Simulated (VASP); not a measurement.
# WC (P-6m2) in VASP: further runs

The runs below take WC through single point, with PBE.

All numbers are computed with VASP 6.6.1; they aren't measurements. Logs are shortened: lines on timing, memory, paths and dates and some standing lists are left out, and cuts for length are marked.

## 1. The cell of the first run

Symmetry: P-6m2, No. 187, hexagonal system. Conventional cell: a = 2.907 Å, b = 2.907 Å, c = 2.837 Å, α = 90.00°, β = 90.00°, γ = 120.00°. W (site symmetry -6m2) has 6 C at 2.20 Å and 8 W at 2.84 to 2.91 Å within 3.0 Å. Within 3.0 Å of C (site symmetry -6m2) lie 6 W at 2.20 Å and 8 C at 2.84 to 2.91 Å.

## 2. Single point, PBE

Input file INCAR:

```
ALGO = Normal ; EDIFF = 1E-6
ENCUT = 600 ; GGA = PE
GGA_COMPAT = F ; ISIF = 2
ISMEAR = 1 ; LASPH = T
LCHARG = F ; LREAL = F
LWAVE = F ; NBANDS = 16
NELM = 120 ; PREC = Accurate
SIGMA = 0.05
```

Input file KPOINTS:

```
k-points
0
Gamma
  13 13 12
```

Input file POSCAR:

```
WC
1.0
    2.9065000000      0.0000000000      0.0000000000
   -1.4532500000      2.5171028400      0.0000000000
    0.0000000000      0.0000000000      2.8366000000
W C
1 1
Direct
    0.0000000000      0.0000000000      0.0000000000
    0.6666666700      0.3333333300      0.5000000000
```

Potentials or basis: VASP PAW PBE potentials, release 64 (W_sv, C).

Started as:

```sh
cat potpaw_PBE.64/W_sv/POTCAR potpaw_PBE.64/C/POTCAR > POTCAR
mpirun -np 1 vasp_std > vasp.out
```

OUTCAR:

```text
EDIFF = 1E-6
   ENCUT = 600
   GGA = PE
   ISIF = 2
   ISMEAR = 1
   LASPH = T
   LREAL = F
   NELM = 120
   PREC = Accurate

 ion  position               nearest neighbor table
   1  0.000  0.000  0.000-   2 2.20   2 2.20   2 2.20   2 2.20   2 2.20   2 2.20
   2  0.667  0.333  0.500-   1 2.20   1 2.20   1 2.20   1 2.20   1 2.20   1 2.20

  LATTYP: Found a hexagonal cell.
 ALAT       =     2.9065000000
 C/A-ratio  =     0.9759504559

  Lattice vectors:

 A1 = (   2.9065000000,   0.0000000000,   0.0000000000)
 A2 = (  -1.4532500000,   2.5171028400,   0.0000000000)
 A3 = (   0.0000000000,   0.0000000000,   2.8366000000)

Analysis of symmetry for initial positions (statically):
=====================================================================
 Subroutine PRICEL returns:
 Original cell was already a primitive cell.

 Routine SETGRP: Setting up the symmetry group for a
 hexagonal supercell.

 Subroutine GETGRP returns: Found 12 space group operations
 (whereof 12 operations were pure point group operations)
 out of a pool of 24 trial point group operations.

The static configuration has the point symmetry D_3h.

Analysis of symmetry for dynamics (positions and initial velocities):
=====================================================================
 Subroutine PRICEL returns:
 Original cell was already a primitive cell.

 Routine SETGRP: Setting up the symmetry group for a
 hexagonal supercell.

 Subroutine GETGRP returns: Found 12 space group operations
 (whereof 12 operations were pure point group operations)
 out of a pool of 24 trial point group operations.

The dynamic configuration has the point symmetry D_3h.

 Subroutine INISYM returns: Found 12 space group operations
 (whereof 12 operations are pure point group operations),
 and found     1 'primitive' translations

----------------------------------------------------------------------------------------

                                     Primitive cell

  volume of cell :      20.7525

  direct lattice vectors                    reciprocal lattice vectors
     2.906500000  0.000000000  0.000000000     0.344056425  0.198641069  0.000000000
    -1.453250000  2.517102840  0.000000000     0.000000000  0.397282139  0.000000000
     0.000000000  0.000000000  2.836600000     0.000000000  0.000000000  0.352534725

  length of vectors
     2.906500000  2.906500003  2.836600000     0.397282139  0.397282139  0.352534725

  position of ions in fractional coordinates (direct lattice)
     0.000000000  0.000000000  0.000000000
     0.666666670  0.333333330  0.500000000

  ion indices of the primitive-cell ions
   primitive index   ion index
                 1           1
                 2           2

----------------------------------------------------------------------------------------

 KPOINTS: k-points

Automatic generation of k-mesh.
 Grid dimensions read from file:
 generate k-points for:   13   13   12

 Generating k-lattice:

  Cartesian coordinates                     Fractional coordinates (reciprocal lattice)
     0.026465879  0.015280082  0.000000000     0.076923077  0.000000000  0.000000000
     0.000000000  0.030560165  0.000000000     0.000000000  0.076923077  0.000000000
     0.000000000  0.000000000  0.029377894     0.000000000  0.000000000  0.083333333

  Length of vectors
     0.030560165  0.030560165  0.029377894

  Shift w.r.t. Gamma in fractional coordinates (k-lattice)
     0.000000000  0.000000000  0.000000000

 Subroutine IBZKPT returns following result:
 ===========================================

 Found    147 irreducible k-points:

 Following reciprocal coordinates:
            Coordinates               Weight
  0.000000  0.000000  0.000000      1.000000
  0.076923  0.000000  0.000000      6.000000
  0.153846  0.000000  0.000000      6.000000
  0.230769  0.000000  0.000000      6.000000
  0.307692  0.000000  0.000000      6.000000
  0.384615  0.000000  0.000000      6.000000
[... 16 lines left out ...]
  0.076923  0.000000  0.083333     12.000000
  0.153846  0.000000  0.083333     12.000000
 [... further k-points ...]
   k-points           NKPTS =    147   k-points in BZ     NKDIM =    147   number of bands    NBANDS=     16
   number of dos      NEDOS =    301   number of ions     NIONS =      2
   total plane-waves  NPLWV =  13824
   dimension x,y,z NGX =    24 NGY =   24 NGZ =   24
   dimension x,y,z NGXF=    48 NGYF=   48 NGZF=   48
   ions per type =               1   1
   NGX,Y,Z   is equivalent  to a cutoff of  13.73, 13.73, 14.07 a.u.
   NGXF,Y,Z  is equivalent  to a cutoff of  27.46, 27.46, 28.13 a.u.
 SYSTEM =  unknown system
   PREC   = accura    normal or accurate (medium, high low for compatibility)
   ISTART =      0    job   : 0-new  1-cont  2-samecut
   ICHARG =      2    charge: 1-file 2-atom 10-const
   ISPIN  =      1    spin polarized calculation?
   LNONCOLLINEAR =      F non collinear calculations
   LSORBIT =      F    spin-orbit coupling
   LASPH  =      T    aspherical Exc in radial PAW
   ENCUT  =  600.0 eV  44.10 Ry    6.64 a.u.   5.81  5.81  5.67*2*pi/ulx,y,z
   NELM   =    120;   NELMIN=  2; NELMDL= -5     # of ELM steps
   EDIFF  = 0.1E-05   stopping-criterion for ELM
   LREAL  =      F    real-space projection
   EDIFFG = 0.1E-04   stopping-criterion for IOM
   NSW    =      0    number of steps for IOM
   IBRION =     -1    ionic relax: 0-MD 1-quasi-New 2-CG
   NFREE  =      0    steps in history (QN), initial steepest desc. (CG)
   ISIF   =      2    stress and relaxation
   ISYM   =      2    0-nonsym 1-usesym 2-fastsym
   POTIM  = 0.5000    time-step for ionic-motion
   TEBEG  =    0.0;   TEEND  =   0.0 temperature during run
   PSTRESS=    0.0 pullay stress
   NELECT =      18.0000    total number of electrons
   NUPDOWN=      -1.0000    fix difference up-down
   EMIN   =  10.00;   EMAX   =-10.00  energy-range for DOS
   EFERMI =   0.00;   METHOD = LEGACY
   ISMEAR =     1;   SIGMA  =   0.05  broadening in eV -4-tet -1-fermi 0-gaus
   EFERMI_NEDOS =   21; number of points for ismear=-14 and -15
   IALGO  =     38    algorithm
   IMIX   =      4    mixing-type and parameters
     AMIX     =   0.40;   BMIX     =  1.00
     AMIX_MAG =   1.60;   BMIX_MAG =  1.00
  volume/ion in A,a.u.               =      10.38        70.02
  Fermi-wavevector in a.u.,A,eV,Ry     =   1.561262  2.950358 33.164744  2.437540
  Thomas-Fermi vector in A             =   2.664353
   LORBIT       =      0    0 simple, 1 ext, 2 COOP (PROOUT), +10 PAW based schemes
   GGA     = PE    functional components
   LHFCALC =     F    Hartree Fock is set to
   AEXX    =    0.0000 exact exchange contribution
   IVDW    =     0    specifies the selected vdW correction
   LEPSILON=     F    determine dielectric tensor
   LRPA    =     F    only Hartree local field effects (RPA)
 non-spin polarized calculation
 Methfessel and Paxton  Order N= 1 SIGMA  =   0.05
  energy-cutoff  :      600.00
  volume of cell :       20.75
 maximum number of plane-waves:       703
 NGX is ok and might be reduce to    24

 number of electron      18.0000000 magnetization

 Free energy of the ion-electron system (eV)
  ---------------------------------------------------
  ext. energy  EPLUGINS =         0.00000000
  ---------------------------------------------------
  free energy    TOTEN  =       -22.44260281 eV

  energy without entropy =      -22.44255216  energy(sigma->0) =      -22.44258593

 E-fermi :  11.0829     XC(G=0): -13.7994

 val. band max:       11.0448492928   @ k =   0.4615   0.0769   0.4167
 cond. band min:      11.0911613929   @ k =   0.0769   0.0769   0.4167
 fundamental gap:      0.0463121001
 Fermi energy:        11.0828555999

 k-point     1 :       0.0000    0.0000    0.0000
  band No.  band energies     occupation
      1     -62.9224      2.00000
      2     -26.9005      2.00000
      3     -26.8030      2.00000
      4     -26.8030      2.00000
      5      -3.3714      2.00000
      6       6.7678      2.00000
[... 8 lines left out ...]
     15      25.4236      0.00000
     16      27.8193      0.00000

 k-point     2 :       0.0769    0.0000    0.0000
  band No.  band energies     occupation
      1     -62.9191      2.00000
      2     -26.8942      2.00000
      3     -26.8522      2.00000
      4     -26.8141      2.00000
      5      -3.2159      2.00000
      6       6.8130      2.00000
[... 8 lines left out ...]
     15      25.1116      0.00000
     16      28.1465      0.00000

 k-point     3 :       0.1538    0.0000    0.0000
  band No.  band energies     occupation
      1     -62.9099      2.00000
      2     -26.9866      2.00000
      3     -26.8766      2.00000
      4     -26.8448      2.00000
      5      -2.7727      2.00000
      6       6.5096      2.00000
[... 8 lines left out ...]
     15      24.7762      0.00000
     16      29.0574      0.00000

 k-point     4 :       0.2308    0.0000    0.0000
  band No.  band energies     occupation
      1     -62.8968      2.00000
      2     -27.1718      2.00000
      3     -26.8877      2.00000
      4     -26.8518      2.00000
      5      -2.1080      2.00000
      6       5.7573      2.00000
[... 8 lines left out ...]
     15      24.9587      0.00000
     16      29.3735      0.00000
[... 324 lines left out ...]
 k-point    22 :       0.0000    0.0000    0.0833
  band No.  band energies     occupation
      1     -62.9197      2.00000
      2     -26.9528      2.00000
      3     -26.7985      2.00000
      4     -26.7985      2.00000
      5      -3.2015      2.00000
      6       6.6802      2.00000
[... 8 lines left out ...]
     15      25.8151      0.00000
     16      27.8599      0.00000

 k-point    23 :       0.0769    0.0000    0.0833
  band No.  band energies     occupation
      1     -62.9164      2.00000
      2     -26.9464      2.00000
      3     -26.8473      2.00000
      4     -26.8096      2.00000
      5      -3.0497      2.00000
      6       6.7537      2.00000
[... 8 lines left out ...]
     15      25.2957      0.00000
     16      28.1459      0.00000

 k-point    24 :       0.1538    0.0000    0.0833
  band No.  band energies     occupation
      1     -62.9072      2.00000
      2     -26.9824      2.00000
      3     -26.9269      2.00000
      4     -26.8401      2.00000
      5      -2.6180      2.00000
      6       6.5757      2.00000
[... 8 lines left out ...]
     15      24.6998      0.00000
     16      28.9617      0.00000

 [... further k-points ...]

------------------------ aborting loop because EDIFF is reached ----------------------------------------

  FORCE on cell =-STRESS in cart. coord.  units (eV):
  Direction    XX          YY          ZZ          XY          YZ          ZX
  --------------------------------------------------------------------------------------
  -------------------------------------------------------------------------------------
  Total        0.8784864      0.8784864      0.7801755      0.0000000      0.0000000     -0.0000000
  in kB       67.8228788     67.8228790     60.2328602      0.0000000      0.0000000     -0.0000000
  external PRESSURE =      65.2928727 kB  Pullay stress =       0.0000000 kB

 VOLUME and BASIS-vectors are now :
 -----------------------------------------------------------------------------
  energy-cutoff  :      600.00
  volume of cell :       20.75
      direct lattice vectors                 reciprocal lattice vectors
     2.906500000  0.000000000  0.000000000     0.344056425  0.198641069  0.000000000
    -1.453250000  2.517102840  0.000000000     0.000000000  0.397282139  0.000000000
     0.000000000  0.000000000  2.836600000     0.000000000  0.000000000  0.352534725

 POSITION                                       TOTAL-FORCE (eV/Angst)
 -----------------------------------------------------------------------------------
      0.00000      0.00000      0.00000        -0.000000      0.000000      0.000000
      1.45325      0.83903      1.41830         0.000000      0.000000      0.000000
 -----------------------------------------------------------------------------------
    total drift:                               -0.000003      0.000002     -0.000000

  FREE ENERGIE OF THE ION-ELECTRON SYSTEM (eV)
  ---------------------------------------------------
  free  energy   TOTEN  =       -22.4426028080 eV

  energy  without entropy=      -22.4425521647  energy(sigma->0) =      -22.44258593
```

Run time: 30 s. Hardware: 1 thread of Intel Xeon 8481C, shared host; peak memory 0.19 GiB.

What came out:

```
Free energy            : -22.4426 eV
Pressure               : 6.5 GPa
Band gap on the k mesh : zero (bands 9 and 10 overlap by 1.27 eV)
```

Stress tensor (GPa, compression positive):
```
6.78 0.00 0.00
0.00 6.78 0.00
0.00 0.00 6.02
```

Levels at points of the mesh, in eV from the Fermi level:
```
           k point  band 5  band 6  band 7  band 8  band 9  band 10  band 11  band 12  band 13  band 14
(0.00, 0.00, 0.00)  -14.45   -4.32   -3.34   -3.34    0.08     3.23     3.23     5.62     5.62     6.38
(0.00, 0.00, 0.50)  -10.43   -8.66   -2.02   -2.02   -0.59    -0.59     3.67     4.52     4.52     9.96
```

Caveat: the cell stands under pressure; spin-orbit coupling is left out, which moves the levels of the heavy elements.

## 3. Single point, PBE

Input file INCAR:

```
SYSTEM = WC
  PREC = Accurate
  ENCUT = 600
  EDIFF = 1E-6
  ISMEAR = 1
  SIGMA = 0.05
  LREAL = .False.
  LASPH = .True.
  NELM = 120
  ALGO = Normal
  ISIF = 2
  LWAVE = .False.
  LCHARG = .False.
  GGA = PE
  NBANDS = 16
  GGA_COMPAT = .False.
```

Input file KPOINTS:

```
Automatic mesh
0
Gamma
  13 13 12
  0 0 0
```

POSCAR is that of step 2.

Potentials or basis: VASP PAW PBE potentials, release 64 (W_sv, C).

Started as:

```sh
cat potpaw_PBE.64/W_sv/POTCAR potpaw_PBE.64/C/POTCAR > POTCAR
mpirun -np 1 vasp_std > vasp.out
```

OUTCAR:

```text
SYSTEM = WC
   PREC = Accurate
   ENCUT = 600
   EDIFF = 1E-6
   ISMEAR = 1
   LREAL = .False.
   LASPH = .True.
   NELM = 120
   ISIF = 2
   GGA = PE

 ion  position               nearest neighbor table
   1  0.000  0.000  0.000-   2 2.20   2 2.20   2 2.20   2 2.20   2 2.20   2 2.20
   2  0.667  0.333  0.500-   1 2.20   1 2.20   1 2.20   1 2.20   1 2.20   1 2.20

  LATTYP: Found a hexagonal cell.
 ALAT       =     2.9065000000
 C/A-ratio  =     0.9759504559

  Lattice vectors:

[... 645 lines left out ...]

  FORCE on cell =-STRESS in cart. coord.  units (eV):
  Direction    XX          YY          ZZ          XY          YZ          ZX
  --------------------------------------------------------------------------------------
  -------------------------------------------------------------------------------------
  Total        0.8784864      0.8784864      0.7801755      0.0000000      0.0000000     -0.0000000
  in kB       67.8228788     67.8228790     60.2328602      0.0000000      0.0000000     -0.0000000
  external PRESSURE =      65.2928727 kB  Pullay stress =       0.0000000 kB

 VOLUME and BASIS-vectors are now :
 -----------------------------------------------------------------------------
  energy-cutoff  :      600.00
  volume of cell :       20.75
      direct lattice vectors                 reciprocal lattice vectors
     2.906500000  0.000000000  0.000000000     0.344056425  0.198641069  0.000000000
    -1.453250000  2.517102840  0.000000000     0.000000000  0.397282139  0.000000000
     0.000000000  0.000000000  2.836600000     0.000000000  0.000000000  0.352534725

 POSITION                                       TOTAL-FORCE (eV/Angst)
 -----------------------------------------------------------------------------------
      0.00000      0.00000      0.00000        -0.000000      0.000000      0.000000
      1.45325      0.83903      1.41830         0.000000      0.000000      0.000000
 -----------------------------------------------------------------------------------
    total drift:                               -0.000003      0.000002     -0.000000

  FREE ENERGIE OF THE ION-ELECTRON SYSTEM (eV)
  ---------------------------------------------------
  free  energy   TOTEN  =       -22.4426028080 eV

  energy  without entropy=      -22.4425521647  energy(sigma->0) =      -22.44258593
```

It took 34 s on 1 thread of Intel Xeon (Emerald Rapids), shared host; peak memory 0.19 GiB.

Results:

* Free energy: -22.4426 eV
* Pressure: 6.5 GPa
* Band gap on the k mesh: zero (bands 9 and 10 overlap by 1.27 eV)

Stress tensor (GPa, compression positive):
```
6.78 0.00 0.00
0.00 6.78 0.00
0.00 0.00 6.02
```

Caveat: the cell stands under pressure; spin-orbit coupling is left out, which moves the levels of the heavy elements.

The gap in the log of VASP goes by the Fermi energy; the results here count the filled bands.